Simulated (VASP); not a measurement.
# Ga2GeSe2 (P4/mmm) in VASP: relaxation of cell and atoms with PBE

Aim: the relaxation of cell and atoms of Ga2GeSe2 with PBE.

All numbers are computed with VASP 6.6.1; they aren't measurements. Logs are shortened: lines on timing, memory, paths and dates and some standing lists are left out, and cuts for length are marked.

**1. The cell of the first run**

Symmetry: P4/mmm, No. 123, tetragonal system. Conventional cell: a = 3.933 Å, b = 3.933 Å, c = 7.607 Å, α = 90.00°, β = 90.00°, γ = 90.00°. Ga (site symmetry 4/mmm) has 4 Ga at 2.78 Å and 8 Se at 3.42 Å within 3.7 Å. Within 2.6 Å of Ga (site symmetry 4/mmm) lie 2 Se at 1.99 Å. Within 2.4 Å of Ge (site symmetry 4/mmm) lie 2 Se at 1.81 Å. Within 2.4 Å of Se (site symmetry 4mm) lie 1 Ge at 1.81 Å and 1 Ga at 1.99 Å.

The cell was generated, and may not be a known phase.

**2. Relaxation of cell and atoms, PBE**

File INCAR:

```
SYSTEM = Ga2GeSe2
ALGO = Normal
EDIFF = 1E-7
EDIFFG = -0.08
ENCUT = 500
GGA = PE
GGA_COMPAT = .FALSE.
IBRION = 2
ISIF = 3
ISMEAR = 0
LASPH = .TRUE.
LCHARG = .FALSE.
LREAL = .FALSE.
LWAVE = .FALSE.
NELM = 120
NELMIN = 4
NSW = 36
PREC = Accurate
SIGMA = 0.15
```

File KPOINTS:

```
k-points
0
G
  3 3 2
  0 0 0
```

File POSCAR:

```
Ga2GeSe2
1.0
    3.9327881600      0.0000000000      0.0000000000
    0.0000000000      3.9327881600      0.0000000000
    0.0000000000      0.0000000000      7.6070490900
Ga Ge Se
2 1 2
Direct
    0.0000000000      0.0000000000      0.5000000000
    0.5000000000      0.5000000000      0.5000000000
    0.5000000000      0.5000000000      0.0000000000
    0.5000000000      0.5000000000      0.2385845600
    0.5000000000      0.5000000000      0.7614154400
```

Potentials or basis: VASP PAW PBE potentials, release 64 (Ga_d, Ge_d, Se).

On the command line:

```bash
cat potpaw_PBE.64/Ga_d/POTCAR potpaw_PBE.64/Ge_d/POTCAR potpaw_PBE.64/Se/POTCAR > POTCAR
mpirun -np 1 vasp_std > vasp.out
```

OUTCAR:

```text
SYSTEM = Ga2GeSe2
   EDIFF = 1E-7
   EDIFFG = -0.08
   ENCUT = 500
   GGA = PE
   IBRION = 2
   ISIF = 3
   ISMEAR = 0
   LASPH = .TRUE.
   LREAL = .FALSE.
   NELM = 120
   NELMIN = 4
   NSW = 36
   PREC = Accurate

 ion  position               nearest neighbor table
   1  0.000  0.000  0.500-   2 2.78   2 2.78   2 2.78   2 2.78
   2  0.500  0.500  0.500-   4 1.99   5 1.99   1 2.78   1 2.78   1 2.78   1 2.78
   3  0.500  0.500  0.000-   4 1.81   5 1.81
   4  0.500  0.500  0.239-   3 1.81   2 1.99
   5  0.500  0.500  0.761-   3 1.81   2 1.99

  LATTYP: Found a simple tetragonal cell.
 ALAT       =     3.9327881600
 C/A-ratio  =     1.9342636269

  Lattice vectors:

 A1 = (   3.9327881600,   0.0000000000,   0.0000000000)
 A2 = (   0.0000000000,   3.9327881600,   0.0000000000)
 A3 = (   0.0000000000,   0.0000000000,   7.6070490900)

Analysis of symmetry for initial positions (statically):
=====================================================================
 Subroutine PRICEL returns:
 Original cell was already a primitive cell.

 Routine SETGRP: Setting up the symmetry group for a
 simple tetragonal supercell.

 Subroutine GETGRP returns: Found 16 space group operations
 (whereof 16 operations were pure point group operations)
 out of a pool of 16 trial point group operations.

The static configuration has the point symmetry D_4h.

Analysis of symmetry for dynamics (positions and initial velocities):
=====================================================================
 Subroutine PRICEL returns:
 Original cell was already a primitive cell.

 Routine SETGRP: Setting up the symmetry group for a
 simple tetragonal supercell.

 Subroutine GETGRP returns: Found 16 space group operations
 (whereof 16 operations were pure point group operations)
 out of a pool of 16 trial point group operations.

The dynamic configuration has the point symmetry D_4h.

 Subroutine INISYM returns: Found 16 space group operations
 (whereof 16 operations are pure point group operations),
 and found     1 'primitive' translations

----------------------------------------------------------------------------------------

                                     Primitive cell

  volume of cell :     117.6569

  direct lattice vectors                    reciprocal lattice vectors
     3.932788160  0.000000000  0.000000000     0.254272531  0.000000000  0.000000000
     0.000000000  3.932788160  0.000000000     0.000000000  0.254272531  0.000000000
     0.000000000  0.000000000  7.607049090     0.000000000  0.000000000  0.131457019

  length of vectors
     3.932788160  3.932788160  7.607049090     0.254272531  0.254272531  0.131457019

  position of ions in fractional coordinates (direct lattice)
     0.000000000  0.000000000  0.500000000
     0.500000000  0.500000000  0.500000000
     0.500000000  0.500000000  0.000000000
     0.500000000  0.500000000  0.238584560
     0.500000000  0.500000000  0.761415440

  ion indices of the primitive-cell ions
   primitive index   ion index
                 1           1
                 2           2
                 3           3
                 4           4
                 5           5

----------------------------------------------------------------------------------------

 KPOINTS: k-points

Automatic generation of k-mesh.
 Grid dimensions read from file:
 generate k-points for:    3    3    2

 Generating k-lattice:

  Cartesian coordinates                     Fractional coordinates (reciprocal lattice)
     0.084757510  0.000000000  0.000000000     0.333333333  0.000000000  0.000000000
     0.000000000  0.084757510  0.000000000     0.000000000  0.333333333  0.000000000
     0.000000000  0.000000000  0.065728510     0.000000000  0.000000000  0.500000000

  Length of vectors
     0.084757510  0.084757510  0.065728510

  Shift w.r.t. Gamma in fractional coordinates (k-lattice)
     0.000000000  0.000000000  0.000000000

 Subroutine IBZKPT returns following result:
 ===========================================

 Found      6 irreducible k-points:

 Following reciprocal coordinates:
            Coordinates               Weight
  0.000000  0.000000  0.000000      1.000000
  0.333333  0.000000  0.000000      4.000000
  0.333333  0.333333  0.000000      4.000000
  0.000000  0.000000  0.500000      1.000000
  0.333333  0.000000  0.500000      4.000000
  0.333333  0.333333  0.500000      4.000000
   k-points           NKPTS =      6   k-points in BZ     NKDIM =      6   number of bands    NBANDS=     31
   number of dos      NEDOS =    301   number of ions     NIONS =      5
   total plane-waves  NPLWV =  50400
   dimension x,y,z NGX =    30 NGY =   30 NGZ =   56
   dimension x,y,z NGXF=    60 NGYF=   60 NGZF=  112
   ions per type =               2   1   2
   NGX,Y,Z   is equivalent  to a cutoff of  12.68, 12.68, 12.24 a.u.
   NGXF,Y,Z  is equivalent  to a cutoff of  25.36, 25.36, 24.48 a.u.
 SYSTEM =  Ga2GeSe2
   PREC   = accura    normal or accurate (medium, high low for compatibility)
   ISTART =      0    job   : 0-new  1-cont  2-samecut
   ICHARG =      2    charge: 1-file 2-atom 10-const
   ISPIN  =      1    spin polarized calculation?
   LNONCOLLINEAR =      F non collinear calculations
   LSORBIT =      F    spin-orbit coupling
   LASPH  =      T    aspherical Exc in radial PAW
   ENCUT  =  500.0 eV  36.75 Ry    6.06 a.u.   7.17  7.17 13.87*2*pi/ulx,y,z
   NELM   =    120;   NELMIN=  4; NELMDL= -5     # of ELM steps
   EDIFF  = 0.1E-06   stopping-criterion for ELM
   LREAL  =      F    real-space projection
   EDIFFG = -.8E-01   stopping-criterion for IOM
   NSW    =     36    number of steps for IOM
   IBRION =      2    ionic relax: 0-MD 1-quasi-New 2-CG
   NFREE  =      1    steps in history (QN), initial steepest desc. (CG)
   ISIF   =      3    stress and relaxation
   ISYM   =      2    0-nonsym 1-usesym 2-fastsym
   POTIM  = 0.5000    time-step for ionic-motion
   TEBEG  =    0.0;   TEEND  =   0.0 temperature during run
   PSTRESS=    0.0 pullay stress
   NELECT =      52.0000    total number of electrons
   NUPDOWN=      -1.0000    fix difference up-down
   EMIN   =  10.00;   EMAX   =-10.00  energy-range for DOS
   EFERMI =   0.00;   METHOD = LEGACY
   ISMEAR =     0;   SIGMA  =   0.15  broadening in eV -4-tet -1-fermi 0-gaus
   EFERMI_NEDOS =   21; number of points for ismear=-14 and -15
   IALGO  =     38    algorithm
   IMIX   =      4    mixing-type and parameters
     AMIX     =   0.40;   BMIX     =  1.00
     AMIX_MAG =   1.60;   BMIX_MAG =  1.00
  volume/ion in A,a.u.               =      23.53       158.80
  Fermi-wavevector in a.u.,A,eV,Ry     =   1.247011  2.356508 21.157544  1.555036
  Thomas-Fermi vector in A             =   2.381162
   LORBIT       =      0    0 simple, 1 ext, 2 COOP (PROOUT), +10 PAW based schemes
   GGA     = PE    functional components
   LHFCALC =     F    Hartree Fock is set to
   AEXX    =    0.0000 exact exchange contribution
   IVDW    =     0    specifies the selected vdW correction
   LEPSILON=     F    determine dielectric tensor
   LRPA    =     F    only Hartree local field effects (RPA)
 conjugate gradient relaxation of ions
 non-spin polarized calculation
 Gauss-broadening in eV      SIGMA  =   0.15
  energy-cutoff  :      500.00
  volume of cell :      117.66
 maximum number of plane-waves:      2996
 NGX is ok and might be reduce to    30

--------------------------------------- Ionic step        1  -------------------------------------------

 number of electron      51.9999992 magnetization

 Free energy of the ion-electron system (eV)
  ---------------------------------------------------
  ext. energy  EPLUGINS =         0.00000000
  ---------------------------------------------------
  free energy    TOTEN  =        -5.30433652 eV

  energy without entropy =       -5.28980598  energy(sigma->0) =       -5.29707125

------------------------ aborting loop because EDIFF is reached ----------------------------------------

  FORCE on cell =-STRESS in cart. coord.  units (eV):
  Direction    XX          YY          ZZ          XY          YZ          ZX
  --------------------------------------------------------------------------------------
  -------------------------------------------------------------------------------------
  Total       -0.3819276     -0.3819276    104.0370974      0.0000000      0.0000000      0.0000000
  in kB       -5.2008494     -5.2008494   1416.7117084      0.0000000      0.0000000      0.0000000
  external PRESSURE =     468.7700032 kB  Pullay stress =       0.0000000 kB
[... 24 lines left out ...]
  energy  without entropy=       -5.2898059786  energy(sigma->0) =       -5.29707125

--------------------------------------- Ionic step        2  -------------------------------------------

 number of electron      52.0000047 magnetization

 E-fermi :  -0.7021     XC(G=0):  -6.8057

 val. band max:       -0.7223253319   @ k =   0.0000   0.0000   0.5000
 cond. band min:      -0.5764496977   @ k =   0.3333   0.3333   0.5000
 fundamental gap:      0.1458756343
 Fermi energy:        -0.7020744424

 k-point     1 :       0.0000    0.0000    0.0000
  band No.  band energies     occupation
      1     -26.5785      2.00000
      2     -26.5702      2.00000
      3     -26.4014      2.00000
      4     -26.4014      2.00000
      5     -25.8391      2.00000
      6     -16.8912      2.00000
[... 264 lines left out ...]
  FREE ENERGIE OF THE ION-ELECTRON SYSTEM (eV)
  ---------------------------------------------------
  free  energy   TOTEN  =       -14.4438575144 eV

  energy  without entropy=      -14.3487647788  energy(sigma->0) =      -14.39631115

[... ionic steps 4 to 17 ...]

--------------------------------------- Ionic step       18  -------------------------------------------

 number of electron      51.9999990 magnetization

------------------------ aborting loop because EDIFF is reached ----------------------------------------

  FORCE on cell =-STRESS in cart. coord.  units (eV):
  Direction    XX          YY          ZZ          XY          YZ          ZX
  --------------------------------------------------------------------------------------
  -------------------------------------------------------------------------------------
  Total       -0.4624738     -0.4624738      0.3022257      0.0000000      0.0000000     -0.0000000
  in kB       -4.6047568     -4.6047568      3.0091992      0.0000000      0.0000000     -0.0000000
  external PRESSURE =      -2.0667715 kB  Pullay stress =       0.0000000 kB
[... 63 lines left out ...]
  energy  without entropy=      -15.9092923907  energy(sigma->0) =      -15.91973780

--------------------------------------- Ionic step       20  -------------------------------------------

 number of electron      51.9999967 magnetization

 Free energy of the ion-electron system (eV)
  ---------------------------------------------------
  ext. energy  EPLUGINS =         0.00000000
  ---------------------------------------------------
  free energy    TOTEN  =       -15.93364153 eV

  energy without entropy =      -15.91368970  energy(sigma->0) =      -15.92366562

 E-fermi :   1.4779     XC(G=0):  -8.1726

 val. band max:        1.1508361163   @ k =   0.3333   0.3333   0.5000
 cond. band min:       1.4797529368   @ k =   0.3333   0.3333   0.0000
 fundamental gap:      0.3289168205
 Fermi energy:         1.4779169383

 k-point     1 :       0.0000    0.0000    0.0000
  band No.  band energies     occupation
      1     -23.5317      2.00000
      2     -23.5279      2.00000
      3     -23.4901      2.00000
      4     -23.4504      2.00000
      5     -23.4504      2.00000
      6     -13.6594      2.00000
[... 225 lines left out ...]
  FREE ENERGIE OF THE ION-ELECTRON SYSTEM (eV)
  ---------------------------------------------------
  free  energy   TOTEN  =       -15.9336415280 eV

  energy  without entropy=      -15.9136897039  energy(sigma->0) =      -15.92366562

 reached required accuracy - stopping structural energy minimisation
```

It took 8.8 min on 1 thread of Intel Xeon 8481C, shared host; peak memory 0.23 GiB.

What came out:

| Quantity | Value |
| --- | --- |
| Free energy | -15.9336 eV |
| Relaxed volume | 31.78 Å³/atom |
| Relaxed cell | a = 4.035 Å, b = 4.035 Å, c = 9.760 Å, α = 90.00°, β = 90.00°, γ = 90.00° |
| Space group after relaxing (to 0.1 Å) | P4/mmm (No. 123) |
| Energy gained by relaxing | 2125.9 meV/atom |
| Ionic steps | 20 |
| Pressure after relaxing | -0.2 GPa |
| Largest force after relaxing | 0.076 eV/Å |
| Band gap on the k mesh | zero (bands 26 and 27 overlap by 1.24 eV) |

Forces on the atoms (eV/Å):
```
Ga   0.000  0.000  0.000
Ga   0.000  0.000  0.000
Ge   0.000  0.000  0.000
Se   0.000  0.000 -0.076
Se   0.000  0.000  0.076
```

The path:
```
step  energy change (eV)  largest force (eV/Å)  pressure (GPa)  volume (Å³)
   1              0.0000                7.2313           46.88       117.66
   2              1.3352                0.6729          -23.06       234.03
   3             -9.1395                0.5170           -5.16       169.97
   4             -9.5379                0.8227           -3.92       164.52
   5             -9.6520                2.6894            7.82       141.12
   6            -10.0353                1.4268           -0.81       155.17
   7            -10.1159                1.9699            2.08       149.17
   8            -10.1216                1.8018            1.14       150.93
   9            -10.1227                1.8649            1.49       150.27
  10            -10.3576                1.1658           -0.60       155.33
  11            -10.4445                0.8990           -1.76       159.51
  12            -10.4462                0.4259           -2.63       168.08
  13            -10.5551                0.0024           -1.49       167.73
  14            -10.5688                0.2723           -0.90       167.56
  15            -10.5859                0.2360           -0.77       166.26
  16            -10.6199                0.1309           -0.40       162.40
  17            -10.5682                0.3760            1.31       154.83
  18            -10.6251                0.0890           -0.21       160.91
  19            -10.6258                0.0441           -0.08       160.04
  20            -10.6293                0.0755           -0.16       158.90
```

Final structure:
```yaml
crystal:
  lattice:
    - [4.03482, 0.00000, 0.00000]
    - [0.00000, 4.03482, 0.00000]
    - [0.00000, 0.00000, 9.76028]
  atoms:
    - { symbol: Ga, position: [0.00000, 0.00000, 0.50000] }
    - { symbol: Ga, position: [0.50000, 0.50000, 0.50000] }
    - { symbol: Ge, position: [0.50000, 0.50000, 0.00000] }
    - { symbol: Se, position: [0.50000, 0.50000, 0.24175] }
    - { symbol: Se, position: [0.50000, 0.50000, 0.75825] }
```

Caveat: the k points lie up to 0.52 Å⁻¹ apart in the final cell, too coarse for converged energies and pressures of a metal; the volume moved by over 15 % at a fixed basis, so the end points are rough; the relaxation stopped at a loose force limit of 0.08 eV/Å, so its end isn't a converged minimum.

The gap in the log of VASP goes by the Fermi energy; the results here count the filled bands.